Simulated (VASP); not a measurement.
# KSi64 (a cell with a defect) in VASP: single point with PBEsol

Aim: the single point of KSi64 (a cell with a defect) with PBEsol.

Program: VASP 6.6.1. These are calculated values, not measurements. Logs are shortened: lines on timing, memory, paths and dates and some standing lists are left out, and cuts for length are marked.

### 1 The cell of the first run

The cell holds a defect, 65 atoms: a = 10.866 Å, b = 10.866 Å, c = 10.866 Å, α = 90.00°, β = 90.00°, γ = 90.00°.

### 2 Single point, PBEsol

INCAR

```
ALGO     = Normal         # electronic algorithm
EDIFF    = 1E-6           # SCF threshold, eV
ENCUT    = 400            # plane-wave cutoff, eV
GGA      = PS             # functional
GGA_COMPAT= F            
ISIF     = 2              # what is computed and relaxed
ISMEAR   = -1             # smearing method
LASPH    = T              # aspherical terms in the spheres
LCHARG   = T              # write CHGCAR
LELF     = T              # ELF
LREAL    = Auto         
LVHAR    = T            
LWAVE    = F              # write WAVECAR
NBANDS   = 170            # bands
NELECT   = 264.0        
NELM     = 120            # most SCF steps
PREC     = Accurate       # precision mode
SIGMA    = 0.05           # smearing width, eV
```

KPOINTS

```
k-points
0
Gamma
  1 1 1
```

POSCAR

```
KSi64
1.0
   10.8655790000      0.0000000000      0.0000000000
    0.0000000000     10.8655790000      0.0000000000
    0.0000000000      0.0000000000     10.8655790000
Si K
64 1
Direct
    0.0001700000      0.9993300000      0.9997400000
    0.9982900000      0.9974900000      0.4989400000
    0.9983100000      0.4984200000      0.9980100000
    0.9980600000      0.5007600000      0.5011800000
    0.4991800000      0.9975200000      0.9979900000
    0.5016000000      0.9972500000      0.5011600000
    0.5016000000      0.5007700000      0.9976100000
    0.5127200000      0.5119200000      0.5124000000
    0.1250700000      0.1243500000      0.1247100000
    0.1173600000      0.1166700000      0.6332100000
    0.1174100000      0.6328600000      0.1169800000
    0.1257200000      0.6245500000      0.6249100000
    0.6336400000      0.1166100000      0.1169800000
    0.6252800000      0.1249900000      0.6249200000
    0.6252800000      0.6245300000      0.1253600000
    0.6343900000      0.6336600000      0.6339800000
    0.2485400000      0.2477700000      0.9974800000
    0.2391200000      0.2383500000      0.5113000000
    0.2511200000      0.7515500000      0.9978900000
    0.2490000000      0.7522400000      0.5013800000
    0.7523500000      0.2503200000      0.9979300000
    0.7530600000      0.2481900000      0.5014000000
    0.7501000000      0.7492800000      0.0003000000
    0.7526200000      0.7518000000      0.4992300000
    0.3750500000      0.3742700000      0.1160700000
    0.3757700000      0.3750600000      0.6341800000
    0.3754000000      0.8746900000      0.1243600000
    0.3756100000      0.8749100000      0.6259600000
    0.8753800000      0.3747400000      0.1243700000
    0.8756200000      0.3749200000      0.6259800000
    0.8754400000      0.8746700000      0.1248400000
    0.8755900000      0.8749100000      0.6258700000
    0.2484300000      0.9970900000      0.2481800000
    0.2510900000      0.9976500000      0.7519300000
    0.2392000000      0.5110500000      0.2387500000
    0.2489200000      0.5009800000      0.7526500000
    0.7523600000      0.9976200000      0.2507100000
    0.7499900000      0.9998900000      0.7497500000
    0.7529400000      0.5009900000      0.2486600000
    0.7526300000      0.4989800000      0.7522100000
    0.3750500000      0.1156600000      0.3745900000
    0.3755100000      0.1239400000      0.8751100000
    0.3758900000      0.6338000000      0.3755200000
    0.3756800000      0.6255600000      0.8752000000
    0.8755000000      0.1239100000      0.3751600000
    0.8754600000      0.1244100000      0.8750300000
    0.8756700000      0.6255600000      0.3752400000
    0.8757400000      0.6254200000      0.8753600000
    0.9978000000      0.2477600000      0.2481500000
    0.9983400000      0.2503600000      0.7519400000
    0.9983700000      0.7515700000      0.2507000000
    0.0006400000      0.7493000000      0.7496800000
    0.5117900000      0.2383800000      0.2387200000
    0.5017100000      0.2482300000      0.7526200000
    0.5017000000      0.7522600000      0.2485900000
    0.4996500000      0.7518700000      0.7521700000
    0.1164500000      0.3742700000      0.3745800000
    0.1246900000      0.3747300000      0.8751100000
    0.1246800000      0.8746600000      0.3751800000
    0.1252300000      0.8746600000      0.8749800000
    0.6345600000      0.3750200000      0.3755300000
    0.6264000000      0.3748800000      0.8751700000
    0.6263800000      0.8748400000      0.3752000000
    0.6261500000      0.8748800000      0.8753800000
    0.3756500000      0.3748600000      0.3752200000
```

Potentials or basis: VASP PAW PBE potentials, release 64 (Si, K_sv).

Started as:

```
> cat potpaw_PBE.64/Si/POTCAR potpaw_PBE.64/K_sv/POTCAR > POTCAR
> mpirun -np 1 vasp_gam > vasp.out
```

OUTCAR:

```text
EDIFF = 1E-6
   ENCUT = 400
   GGA = PS
   ISIF = 2
   ISMEAR = -1
   LASPH = T
   LREAL = Auto
   NELECT = 264.0
   NELM = 120
   PREC = Accurate

 ion  position               nearest neighbor table
   1  0.000  0.999  1.000-  60 2.35  31 2.35  46 2.35   9 2.35
   2  0.998  0.997  0.499-  32 2.34  59 2.34  45 2.34  10 2.34
   3  0.998  0.498  0.998-  48 2.34  29 2.34  58 2.34  11 2.34
   4  0.998  0.501  0.501-  57 2.33  30 2.34  47 2.34  12 2.35
   5  0.499  0.998  0.998-  64 2.34  42 2.34  27 2.34  13 2.34
   6  0.502  0.997  0.501-  41 2.33  28 2.34  63 2.34  14 2.35
   7  0.502  0.501  0.998-  25 2.33  44 2.34  62 2.34  15 2.35
   8  0.513  0.512  0.512-  16 2.29  43 2.49  26 2.49  61 2.49  65 2.58
   9  0.125  0.124  0.125-  33 2.35  17 2.35  49 2.35   1 2.35
  10  0.117  0.117  0.633-  18 2.29  50 2.33  34 2.33   2 2.34
  11  0.117  0.633  0.117-  35 2.29  51 2.33  19 2.33   3 2.34
  12  0.126  0.625  0.625-  20 2.35  36 2.35  52 2.35   4 2.35
  13  0.634  0.117  0.117-  53 2.29  37 2.33  21 2.33   5 2.34
  14  0.625  0.125  0.625-  22 2.35  54 2.35  38 2.35   6 2.35
  15  0.625  0.625  0.125-  39 2.35  55 2.35  23 2.35   7 2.35
  16  0.634  0.634  0.634-   8 2.29  24 2.33  56 2.33  40 2.33
  17  0.249  0.248  0.997-  25 2.33  42 2.34  58 2.34   9 2.35
[... 32 lines left out ...]
  50  0.998  0.250  0.752-  46 2.33  10 2.33  30 2.34  58 2.35
  51  0.998  0.752  0.251-  31 2.33  11 2.33  47 2.34  59 2.35
  52  0.001  0.749  0.750-  48 2.35  32 2.35  12 2.35  60 2.35
  53  0.512  0.238  0.239-  13 2.29  25 2.48  41 2.48  61 2.49  65 2.57
  54  0.502  0.248  0.753-  26 2.33  42 2.34  62 2.35  14 2.35
  55  0.502  0.752  0.249-  43 2.33  27 2.34  63 2.35  15 2.35
  56  0.500  0.752  0.752-  16 2.33  64 2.34  28 2.34  44 2.34
  57  0.116  0.374  0.375-   4 2.33  49 2.33  18 2.48  35 2.48  65 2.82
  58  0.125  0.375  0.875-  36 2.34   3 2.34  17 2.34  50 2.35
  59  0.125  0.875  0.375-  20 2.34   2 2.34  33 2.34  51 2.35
  60  0.125  0.875  0.875-  34 2.33  19 2.33   1 2.35  52 2.35
  61  0.635  0.375  0.376-  22 2.33  39 2.33   8 2.49  53 2.49  65 2.81
  62  0.626  0.375  0.875-   7 2.34  21 2.34  40 2.34  54 2.35
  63  0.626  0.875  0.375-   6 2.34  37 2.34  24 2.34  55 2.35
  64  0.626  0.875  0.875-   5 2.34  56 2.34  23 2.35  38 2.35
  65  0.376  0.375  0.375-  35 2.57  53 2.57  18 2.57   8 2.58  61 2.81  43 2.81  26 2.81  25 2.82
                            41 2.82  57 2.82

  LATTYP: Found a simple cubic cell.
 ALAT       =    10.8655790000

  Lattice vectors:

 A1 = (  10.8655790000,   0.0000000000,   0.0000000000)
 A2 = (   0.0000000000,  10.8655790000,   0.0000000000)
 A3 = (   0.0000000000,   0.0000000000,  10.8655790000)

Analysis of symmetry for initial positions (statically):
[... 234 lines left out ...]
   ISYM   =      2    0-nonsym 1-usesym 2-fastsym
   POTIM  = 0.5000    time-step for ionic-motion
   TEBEG  =    0.0;   TEEND  =   0.0 temperature during run
   PSTRESS=    0.0 pullay stress
   NELECT =     264.0000    total number of electrons
   NUPDOWN=      -1.0000    fix difference up-down
   EMIN   =  10.00;   EMAX   =-10.00  energy-range for DOS
   EFERMI =   0.00;   METHOD = LEGACY
   ISMEAR =    -1;   SIGMA  =   0.05  broadening in eV -4-tet -1-fermi 0-gaus
   EFERMI_NEDOS =   21; number of points for ismear=-14 and -15
   IALGO  =     38    algorithm
   IMIX   =      4    mixing-type and parameters
     AMIX     =   0.40;   BMIX     =  1.00
     AMIX_MAG =   1.60;   BMIX_MAG =  1.00
  volume/ion in A,a.u.               =      19.74       133.18
  Fermi-wavevector in a.u.,A,eV,Ry     =   0.966548  1.826510 12.710758  0.934214
  Thomas-Fermi vector in A             =   2.096358
   LORBIT       =      0    0 simple, 1 ext, 2 COOP (PROOUT), +10 PAW based schemes
   GGA     = PS    functional components
   LHFCALC =     F    Hartree Fock is set to
   AEXX    =    0.0000 exact exchange contribution
   IVDW    =     0    specifies the selected vdW correction
   LEPSILON=     F    determine dielectric tensor
   LRPA    =     F    only Hartree local field effects (RPA)
 non-spin polarized calculation
  energy-cutoff  :      400.00
  volume of cell :     1282.80
 maximum number of plane-waves:     11564
 NGX is ok and might be reduce to    70

 number of electron     263.9999974 magnetization

 Free energy of the ion-electron system (eV)
  ---------------------------------------------------
  ext. energy  EPLUGINS =         0.00000000
  ---------------------------------------------------
  free energy    TOTEN  =      -364.25982538 eV

  energy without entropy =     -364.22733204  energy(sigma->0) =     -364.24357871

 E-fermi :   6.1336     XC(G=0):  -9.5834

 val. band max:        5.9167676761   @ k =   0.0000   0.0000   0.0000
 cond. band min:       6.3803937657   @ k =   0.0000   0.0000   0.0000
 fundamental gap:      0.4636260896
 Fermi energy:         6.1336445429

 k-point     1 :       0.0000    0.0000    0.0000
  band No.  band energies     occupation
      1     -24.0147      2.00000
      2      -8.3312      2.00000
      3      -8.3311      2.00000
      4      -8.3219      2.00000
      5      -6.0794      2.00000
      6      -5.0363      2.00000
[... 136 lines left out ...]
    143       6.8540      0.00000
    144       7.0878      0.00000
 [bands above 144 left out]

------------------------ aborting loop because EDIFF is reached ----------------------------------------

  FORCE on cell =-STRESS in cart. coord.  units (eV):
  Direction    XX          YY          ZZ          XY          YZ          ZX
  --------------------------------------------------------------------------------------
  -------------------------------------------------------------------------------------
  Total       12.7784041     12.7797407     12.7835398     -0.6776176     -0.6759675     -0.6820536
  in kB       15.9598416     15.9615110     15.9662561     -0.8463240     -0.8442631     -0.8518645
  external PRESSURE =      15.9625362 kB  Pullay stress =       0.0000000 kB

 VOLUME and BASIS-vectors are now :
 -----------------------------------------------------------------------------
  energy-cutoff  :      400.00
  volume of cell :     1282.80
      direct lattice vectors                 reciprocal lattice vectors
    10.865579000  0.000000000  0.000000000     0.092033752  0.000000000  0.000000000
     0.000000000 10.865579000  0.000000000     0.000000000  0.092033752  0.000000000
     0.000000000  0.000000000 10.865579000     0.000000000  0.000000000  0.092033752

 POSITION                                       TOTAL-FORCE (eV/Angst)
 -----------------------------------------------------------------------------------
      0.00185     10.85830     10.86275         0.010578      0.011292      0.010948
     10.84700     10.83831      5.42127         0.038617      0.039798      0.063801
     10.84722      5.41562     10.84396         0.039175      0.066613      0.038668
     10.84450      5.44105      5.44561         0.031313      0.013820      0.008492
      5.42388     10.83863     10.84374         0.068194      0.038602      0.040646
      5.45017     10.83570      5.44539         0.010068      0.030916      0.009389
[... 57 lines left out ...]
      6.80348      9.50608      9.51151        -0.060953     -0.020297     -0.024748
      4.08165      4.07307      4.07698         0.044766      0.044972      0.047538
 -----------------------------------------------------------------------------------
    total drift:                               -0.000549     -0.009299     -0.008317

  FREE ENERGIE OF THE ION-ELECTRON SYSTEM (eV)
  ---------------------------------------------------
  free  energy   TOTEN  =      -364.2598253792 eV

  energy  without entropy=     -364.2273320404  energy(sigma->0) =     -364.24357871
```

It took 5.4 min on 1 thread of Intel Xeon 8481C, shared host; peak memory 0.7 GiB.

What came out:

```
Free energy   : -364.2598 eV
Largest force : 0.296 eV/Å
```

Forces in eV/Å, atoms in the order of the input:
```
Si   0.011  0.011  0.011
Si   0.039  0.040  0.064
Si   0.039  0.067  0.039
Si   0.031  0.014  0.008
Si   0.068  0.039  0.041
Si   0.010  0.031  0.009
Si   0.012  0.011  0.031
Si  -0.171 -0.172 -0.170
Si  -0.019 -0.018 -0.018
Si  -0.054 -0.057 -0.017
Si  -0.054 -0.017 -0.055
Si  -0.023 -0.028 -0.026
Si  -0.020 -0.054 -0.057
Si  -0.027 -0.025 -0.025
Si  -0.028 -0.026 -0.023
Si   0.008  0.008  0.008
Si   0.040  0.041  0.004
Si   0.099  0.098 -0.083
Si   0.039  0.013  0.037
Si   0.042  0.009  0.028
Si   0.013  0.039  0.034
Si   0.008  0.042  0.028
Si   0.040  0.042  0.021
Si   0.026  0.029  0.019
Si   0.008  0.009  0.021
Si  -0.018 -0.016 -0.033
Si  -0.043 -0.022 -0.047
Si  -0.031 -0.027 -0.006
Si  -0.023 -0.044 -0.046
Si  -0.029 -0.033 -0.005
Si  -0.031 -0.031 -0.030
Si  -0.022 -0.023 -0.062
Si   0.044  0.003  0.042
Si   0.039  0.036  0.014
Si   0.095 -0.083  0.098
Si   0.045  0.029  0.008
Si   0.013  0.033  0.041
Si   0.042  0.020  0.042
Si   0.010  0.027  0.042
Si   0.025  0.018  0.027
Si   0.008  0.024  0.009
Si  -0.043 -0.044 -0.024
Si  -0.017 -0.035 -0.019
Si  -0.032 -0.005 -0.029
Si  -0.023 -0.045 -0.042
Si  -0.031 -0.029 -0.030
Si  -0.027 -0.005 -0.032
Si  -0.021 -0.062 -0.023
Si   0.005  0.042  0.040
Si   0.035  0.040  0.015
Si   0.036  0.011  0.041
Si   0.018  0.044  0.043
Si  -0.083  0.096  0.099
Si   0.028  0.043  0.009
Si   0.030  0.008  0.041
Si   0.019  0.026  0.029
Si   0.027  0.007  0.008
Si  -0.046 -0.044 -0.022
Si  -0.046 -0.021 -0.044
Si  -0.029 -0.031 -0.030
Si  -0.032 -0.015 -0.019
Si  -0.007 -0.032 -0.026
Si  -0.006 -0.026 -0.030
Si  -0.061 -0.020 -0.025
K    0.045  0.045  0.048
```

Caveat: the k points lie up to 0.58 Å⁻¹ apart; the cell carries a net charge on a neutralising background, which shifts energy and pressure; the cell is charged against a uniform background, so pressure and absolute levels hang on convention; the PAW data sets were made with another functional, which shifts forces and pressure a little.
